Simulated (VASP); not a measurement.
# InSb (F-43m) in VASP: notebook

Runs on InSb. Level: PBE. Tasks: single point, relaxation of cell and atoms.

All numbers are computed with VASP 6.6.1; they aren't measurements. Logs are shortened: lines on timing, memory, paths and dates and some standing lists are left out, and cuts for length are marked.

## 1. The cell of the first run

It takes space group F-43m (No. 216, cubic). The conventional cell has a = 6.580 Å, b = 6.580 Å, c = 6.580 Å, α = 90.00°, β = 90.00°, γ = 90.00°. Within 3.8 Å of In (site symmetry -43m) lie 4 Sb at 2.85 Å. Within 3.8 Å of Sb (site symmetry -43m) lie 4 In at 2.85 Å.

## 2. Single point, PBE

Input file INCAR:

```
PREC = Accurate
ENCUT = 520
EDIFF = 1E-6
ISMEAR = -1
SIGMA = 0.15
LREAL = False
LASPH = True
NELM = 80
ALGO = Normal
ISIF = 2
LWAVE = False
LCHARG = False
GGA = PE
NBANDS = 16
```

Input file KPOINTS:

```
Automatic mesh
0
Gamma
  12 12 12
```

Input file POSCAR:

```
InSb
1.0
    0.0000000000      3.2900996399      3.2900996399
    3.2900996399      0.0000000000      3.2900996399
    3.2900996399      3.2900996399      0.0000000000
In Sb
1 1
Direct
    0.0000000000      0.0000000000      0.0000000000
    0.7500000000      0.7500000000      0.7500000000
```

Potentials or basis: VASP PAW PBE potentials, release 64 (In_d, Sb).

Command:

```
$ cat potpaw_PBE.64/In_d/POTCAR potpaw_PBE.64/Sb/POTCAR > POTCAR
$ mpirun -np 1 vasp_std > vasp.out
```

OUTCAR:

```text
PREC = Accurate
   ENCUT = 520
   EDIFF = 1E-6
   ISMEAR = -1
   LREAL = False
   LASPH = True
   NELM = 80
   ISIF = 2
   GGA = PE

 ion  position               nearest neighbor table
   1  0.000  0.000  0.000-   2 2.85   2 2.85   2 2.85   2 2.85
   2  0.750  0.750  0.750-   1 2.85   1 2.85   1 2.85   1 2.85

  LATTYP: Found a face centered cubic cell.
 ALAT       =     6.5801992798

  Lattice vectors:

 A1 = (   0.0000000000,   3.2900996399,   3.2900996399)
 A2 = (   3.2900996399,   0.0000000000,   3.2900996399)
 A3 = (   3.2900996399,   3.2900996399,   0.0000000000)

Analysis of symmetry for initial positions (statically):
=====================================================================
 Subroutine PRICEL returns:
 Original cell was already a primitive cell.

 Routine SETGRP: Setting up the symmetry group for a
 face centered cubic supercell.

 Subroutine GETGRP returns: Found 24 space group operations
 (whereof 24 operations were pure point group operations)
 out of a pool of 48 trial point group operations.

The static configuration has the point symmetry T_d .

Analysis of symmetry for dynamics (positions and initial velocities):
=====================================================================
 Subroutine PRICEL returns:
 Original cell was already a primitive cell.

 Routine SETGRP: Setting up the symmetry group for a
 face centered cubic supercell.

 Subroutine GETGRP returns: Found 24 space group operations
 (whereof 24 operations were pure point group operations)
 out of a pool of 48 trial point group operations.

The dynamic configuration has the point symmetry T_d .

 Subroutine INISYM returns: Found 24 space group operations
 (whereof 24 operations are pure point group operations),
 and found     1 'primitive' translations

----------------------------------------------------------------------------------------

                                     Primitive cell

  volume of cell :      71.2290

  direct lattice vectors                    reciprocal lattice vectors
     0.000000000  3.290099640  3.290099640    -0.151971081  0.151971081  0.151971081
     3.290099640  0.000000000  3.290099640     0.151971081 -0.151971081  0.151971081
     3.290099640  3.290099640  0.000000000     0.151971081  0.151971081 -0.151971081

  length of vectors
     4.652903532  4.652903532  4.652903532     0.263221634  0.263221634  0.263221634

  position of ions in fractional coordinates (direct lattice)
     0.000000000  0.000000000  0.000000000
     0.750000000  0.750000000  0.750000000

  ion indices of the primitive-cell ions
   primitive index   ion index
                 1           1
                 2           2

----------------------------------------------------------------------------------------

 KPOINTS: Automatic mesh

Automatic generation of k-mesh.
 Grid dimensions read from file:
 generate k-points for:   12   12   12

 Generating k-lattice:

  Cartesian coordinates                     Fractional coordinates (reciprocal lattice)
    -0.012664257  0.012664257  0.012664257     0.083333333  0.000000000  0.000000000
     0.012664257 -0.012664257  0.012664257     0.000000000  0.083333333  0.000000000
     0.012664257  0.012664257 -0.012664257     0.000000000  0.000000000  0.083333333

  Length of vectors
     0.021935136  0.021935136  0.021935136

  Shift w.r.t. Gamma in fractional coordinates (k-lattice)
     0.000000000  0.000000000  0.000000000

 Subroutine IBZKPT returns following result:
 ===========================================

 Found     72 irreducible k-points:

 Following reciprocal coordinates:
            Coordinates               Weight
  0.000000  0.000000  0.000000      1.000000
  0.083333  0.000000  0.000000      8.000000
  0.166667  0.000000  0.000000      8.000000
  0.250000  0.000000  0.000000      8.000000
  0.333333  0.000000  0.000000      8.000000
  0.416667  0.000000  0.000000      8.000000
[... 16 lines left out ...]
  0.500000  0.166667  0.000000     24.000000
 -0.416667  0.166667  0.000000     24.000000
 [... further k-points ...]
   k-points           NKPTS =     72   k-points in BZ     NKDIM =     72   number of bands    NBANDS=     16
   number of dos      NEDOS =    301   number of ions     NIONS =      2
   total plane-waves  NPLWV =  46656
   dimension x,y,z NGX =    36 NGY =   36 NGZ =   36
   dimension x,y,z NGXF=    72 NGYF=   72 NGZF=   72
   ions per type =               1   1
   NGX,Y,Z   is equivalent  to a cutoff of  12.86, 12.86, 12.86 a.u.
   NGXF,Y,Z  is equivalent  to a cutoff of  25.73, 25.73, 25.73 a.u.
 SYSTEM =  unknown system
   PREC   = accura    normal or accurate (medium, high low for compatibility)
   ISTART =      0    job   : 0-new  1-cont  2-samecut
   ICHARG =      2    charge: 1-file 2-atom 10-const
   ISPIN  =      1    spin polarized calculation?
   LNONCOLLINEAR =      F non collinear calculations
   LSORBIT =      F    spin-orbit coupling
   LASPH  =      T    aspherical Exc in radial PAW
   ENCUT  =  520.0 eV  38.22 Ry    6.18 a.u.   8.65  8.65  8.65*2*pi/ulx,y,z
   NELM   =     80;   NELMIN=  2; NELMDL= -5     # of ELM steps
   EDIFF  = 0.1E-05   stopping-criterion for ELM
   LREAL  =      F    real-space projection
   EDIFFG = 0.1E-04   stopping-criterion for IOM
   NSW    =      0    number of steps for IOM
   IBRION =     -1    ionic relax: 0-MD 1-quasi-New 2-CG
   NFREE  =      0    steps in history (QN), initial steepest desc. (CG)
   ISIF   =      2    stress and relaxation
   ISYM   =      2    0-nonsym 1-usesym 2-fastsym
   POTIM  = 0.5000    time-step for ionic-motion
   TEBEG  =    0.0;   TEEND  =   0.0 temperature during run
   PSTRESS=    0.0 pullay stress
   NELECT =      18.0000    total number of electrons
   NUPDOWN=      -1.0000    fix difference up-down
   EMIN   =  10.00;   EMAX   =-10.00  energy-range for DOS
   EFERMI =   0.00;   METHOD = LEGACY
   ISMEAR =    -1;   SIGMA  =   0.15  broadening in eV -4-tet -1-fermi 0-gaus
   EFERMI_NEDOS =   21; number of points for ismear=-14 and -15
   IALGO  =     38    algorithm
   IMIX   =      4    mixing-type and parameters
     AMIX     =   0.40;   BMIX     =  1.00
     AMIX_MAG =   1.60;   BMIX_MAG =  1.00
  volume/ion in A,a.u.               =      35.61       240.34
  Fermi-wavevector in a.u.,A,eV,Ry     =   1.035015  1.955895 14.575322  1.071256
  Thomas-Fermi vector in A             =   2.169338
   LORBIT       =      0    0 simple, 1 ext, 2 COOP (PROOUT), +10 PAW based schemes
   GGA     = PE    functional components
   LHFCALC =     F    Hartree Fock is set to
   AEXX    =    0.0000 exact exchange contribution
   IVDW    =     0    specifies the selected vdW correction
   LEPSILON=     F    determine dielectric tensor
   LRPA    =     F    only Hartree local field effects (RPA)
 non-spin polarized calculation
  energy-cutoff  :      520.00
  volume of cell :       71.23
 maximum number of plane-waves:      1937
   NGX = 17   NGY = 17   NGZ = 17

 number of electron      18.0000003 magnetization

 Free energy of the ion-electron system (eV)
  ---------------------------------------------------
  ext. energy  EPLUGINS =         0.00000000
  ---------------------------------------------------
  free energy    TOTEN  =        -6.94989121 eV

  energy without entropy =       -6.94249599  energy(sigma->0) =       -6.94619360

 E-fermi :   4.8728     XC(G=0):  -8.4889

 val. band max:        4.6240214046   @ k =   0.0000   0.0000   0.0000
 cond. band min:       5.0840094473   @ k =   0.5000   0.0000   0.0000
 fundamental gap:      0.4599880427
 Fermi energy:         4.8728214646

 k-point     1 :       0.0000    0.0000    0.0000
  band No.  band energies     occupation
      1      -9.8853      2.00000
      2      -9.8853      2.00000
      3      -9.8853      2.00000
      4      -9.8124      2.00000
      5      -9.8124      2.00000
      6      -5.8074      2.00000
[... 8 lines left out ...]
     15      12.8114      0.00000
     16      12.8114      0.00000

 k-point     2 :       0.0833    0.0000    0.0000
  band No.  band energies     occupation
      1      -9.8879      2.00000
      2      -9.8840      2.00000
      3      -9.8840      2.00000
      4      -9.8125      2.00000
      5      -9.8125      2.00000
      6      -5.7483      2.00000
[... 8 lines left out ...]
     15      12.3296      0.00000
     16      12.3296      0.00000

 k-point     3 :       0.1667    0.0000    0.0000
  band No.  band energies     occupation
      1      -9.8951      2.00000
      2      -9.8808      2.00000
      3      -9.8808      2.00000
      4      -9.8126      2.00000
      5      -9.8126      2.00000
      6      -5.5757      2.00000
[... 8 lines left out ...]
     15      11.9126      0.00000
     16      11.9126      0.00000

 k-point     4 :       0.2500    0.0000    0.0000
  band No.  band energies     occupation
      1      -9.9049      2.00000
      2      -9.8766      2.00000
      3      -9.8766      2.00000
      4      -9.8124      2.00000
      5      -9.8124      2.00000
      6      -5.3069      2.00000
[... 8 lines left out ...]
     15      11.8784      0.00000
     16      11.8784      0.00000

 k-point     5 :       0.3333    0.0000    0.0000
  band No.  band energies     occupation
      1      -9.9145      2.00000
      2      -9.8728      2.00000
      3      -9.8728      2.00000
      4      -9.8119      2.00000
      5      -9.8119      2.00000
      6      -4.9818      2.00000
[... 8 lines left out ...]
     15      12.2961      0.00000
     16      12.2961      0.00000

 k-point     6 :       0.4167    0.0000    0.0000
  band No.  band energies     occupation
      1      -9.9215      2.00000
      2      -9.8703      2.00000
      3      -9.8703      2.00000
      4      -9.8112      2.00000
      5      -9.8112      2.00000
      6      -4.6848      2.00000
[... 8 lines left out ...]
     15      13.0589      0.00000
     16      13.0589      0.00000

 k-point     7 :       0.5000    0.0000    0.0000
  band No.  band energies     occupation
      1      -9.9241      2.00000
      2      -9.8694      2.00000
      3      -9.8694      2.00000
      4      -9.8108      2.00000
      5      -9.8108      2.00000
      6      -4.5561      2.00000
[... 8 lines left out ...]
     15      13.6869      0.00000
     16      13.6869      0.00000

 k-point     8 :       0.0833    0.0833    0.0000
  band No.  band energies     occupation
      1      -9.8902      2.00000
      2      -9.8829      2.00000
      3      -9.8829      2.00000
      4      -9.8132      2.00000
      5      -9.8119      2.00000
      6      -5.7285      2.00000
[... 8 lines left out ...]
     15      11.7493      0.00000
     16      12.8807      0.00000

 k-point     9 :       0.1667    0.0833    0.0000
  band No.  band energies     occupation
      1      -9.8965      2.00000
      2      -9.8802      2.00000
      3      -9.8796      2.00000
      4      -9.8140      2.00000
      5      -9.8114      2.00000
      6      -5.5934      2.00000
[... 8 lines left out ...]
     15      11.5095      0.00000
     16      12.5789      0.00000
[... 172 lines left out ...]
 k-point    19 :       0.1667    0.1667    0.0000
  band No.  band energies     occupation
      1      -9.9033      2.00000
      2      -9.8763      2.00000
      3      -9.8763      2.00000
      4      -9.8157      2.00000
      5      -9.8104      2.00000
      6      -5.4969      2.00000
[... 8 lines left out ...]
     15      11.9170      0.00000
     16      13.0878      0.00000

 k-point    20 :       0.2500    0.1667    0.0000
  band No.  band energies     occupation
      1      -9.9116      2.00000
      2      -9.8724      2.00000
      3      -9.8718      2.00000
      4      -9.8171      2.00000
      5      -9.8096      2.00000
      6      -5.2948      2.00000
[... 8 lines left out ...]
     15      12.5977      0.00000
     16      13.0386      0.00000

 k-point    21 :       0.3333    0.1667    0.0000
  band No.  band energies     occupation
      1      -9.9196      2.00000
      2      -9.8692      2.00000
      3      -9.8677      2.00000
      4      -9.8176      2.00000
      5      -9.8091      2.00000
      6      -5.0105      2.00000
[... 8 lines left out ...]
     15      12.8741      0.00000
     16      13.2106      0.00000

 k-point    22 :       0.4167    0.1667    0.0000
  band No.  band energies     occupation
      1      -9.9259      2.00000
      2      -9.8671      2.00000
      3      -9.8648      2.00000
      4      -9.8169      2.00000
      5      -9.8090      2.00000
      6      -4.6955      2.00000
[... 8 lines left out ...]
     15      13.0682      0.00000
     16      13.7460      0.00000

 k-point    23 :       0.5000    0.1667    0.0000
  band No.  band energies     occupation
      1      -9.9292      2.00000
      2      -9.8661      2.00000
      3      -9.8638      2.00000
      4      -9.8153      2.00000
      5      -9.8097      2.00000
      6      -4.4519      2.00000
[... 8 lines left out ...]
     15      13.4678      0.00000
     16      13.7753      0.00000

 k-point    24 :      -0.4167    0.1667    0.0000
  band No.  band energies     occupation
      1      -9.9288      2.00000
      2      -9.8661      2.00000
      3      -9.8645      2.00000
      4      -9.8135      2.00000
      5      -9.8113      2.00000
      6      -4.4140      2.00000
[... 8 lines left out ...]
     15      12.7809      0.00000
     16      13.1024      0.00000

 [... further k-points ...]
[... 5 lines left out ...]
  --------------------------------------------------------------------------------------
  -------------------------------------------------------------------------------------
  Total        0.4332541      0.4332541      0.4332541     -0.0000000      0.0000000      0.0000000
  in kB        9.7453206      9.7453206      9.7453206     -0.0000000      0.0000000      0.0000000
  external PRESSURE =       9.7453206 kB  Pullay stress =       0.0000000 kB

 VOLUME and BASIS-vectors are now :
 -----------------------------------------------------------------------------
  energy-cutoff  :      520.00
  volume of cell :       71.23
      direct lattice vectors                 reciprocal lattice vectors
     0.000000000  3.290099640  3.290099640    -0.151971081  0.151971081  0.151971081
     3.290099640  0.000000000  3.290099640     0.151971081 -0.151971081  0.151971081
     3.290099640  3.290099640  0.000000000     0.151971081  0.151971081 -0.151971081

 POSITION                                       TOTAL-FORCE (eV/Angst)
 -----------------------------------------------------------------------------------
      0.00000      0.00000      0.00000         0.000000      0.000000      0.000000
      4.93515      4.93515      4.93515        -0.000000     -0.000000     -0.000000
 -----------------------------------------------------------------------------------
    total drift:                                0.000000      0.000000      0.000000

  FREE ENERGIE OF THE ION-ELECTRON SYSTEM (eV)
  ---------------------------------------------------
  free  energy   TOTEN  =        -6.9498912078 eV

  energy  without entropy=       -6.9424959919  energy(sigma->0) =       -6.94619360
```

Run time: 45 s. Hardware: 1 thread of AMD EPYC 9R45 (Zen 5), shared host; peak memory 0.22 GiB.

Results:

```
Free energy            : -6.9499 eV
Pressure               : 1.0 GPa
Band gap on the k mesh : zero (filled and empty bands touch)
```

Levels at points of the mesh, in eV from the Fermi level:
| k point | band 5 | band 6 | band 7 | band 8 | band 9 | band 10 | band 11 | band 12 | band 13 | band 14 |
| --- | --- | --- | --- | --- | --- | --- | --- | --- | --- | --- |
| (0.00, 0.00, 0.00) | -14.69 | -10.68 | -0.70 | -0.25 | -0.25 | -0.25 | 2.72 | 2.72 | 2.72 | 5.44 |
| (0.50, 0.00, 0.00) | -14.68 | -9.43 | -5.66 | -1.19 | -1.19 | 0.21 | 3.56 | 3.56 | 5.87 | 7.77 |
| (0.50, 0.50, 0.00) | -14.68 | -8.88 | -5.97 | -2.36 | -2.36 | 1.10 | 1.18 | 7.63 | 7.63 | 8.25 |

Caveat: semilocal functionals underestimate gaps, and a narrow one can read as zero; spin-orbit coupling is left out, which moves the levels of the heavy elements.

[end of part 1 of 2]

The gap in the log of VASP goes by the Fermi energy; the results here count the filled bands.